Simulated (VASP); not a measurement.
A run of VASP 6.6.1:

The input INCAR:

```
SYSTEM = TeAs2
ALGO = Normal ; DIPOL = 0.5 0.5 0.294
EDIFF = 1E-6 ; ENCUT = 400
GGA = PE ; GGA_COMPAT = .False.
IDIPOL = 3 ; ISIF = 2
ISMEAR = 0 ; LASPH = .True.
LCHARG = .True. ; LDIPOL = .True.
LELF = .True. ; LREAL = .False.
LVACPOTAV = .True. ; LVHAR = .True.
LWAVE = .False. ; NBANDS = 15
NELM = 120 ; NELMDL = -8
PREC = Accurate ; SIGMA = 0.1
```

KPOINTS

```
k-points
0
Gamma
  3 3 1
  0 0 0
```

The input POSCAR:

```
TeAs2
1.0
    4.9923581371      0.0000000000      0.0000000000
   -2.4961790685      4.3235089715      0.0000000000
    0.0000000000      0.0000000000     23.8000000000
Te As
1 2
Direct
    0.0000000000      0.0000000000      0.2941176471
    0.3333333333      0.6666666667      0.2941176471
    0.6666666667      0.3333333333      0.2941176471
```

Potentials or basis: VASP PAW PBE potentials, release 64 (Te, As).

The run is started by

```sh
$ cat potpaw_PBE.64/Te/POTCAR potpaw_PBE.64/As/POTCAR > POTCAR
$ mpirun -np 1 vasp_std > vasp.out
```

Hardware: 1 thread of Intel Xeon 8481C, on a shared host.

Task: Estimate the wall time of this run.

Result: Run time: 51 s on 1 thread of Intel Xeon 8481C, with other jobs on the host, peak memory 0.49 GiB. Counts: scf iterations 23, k points 3.
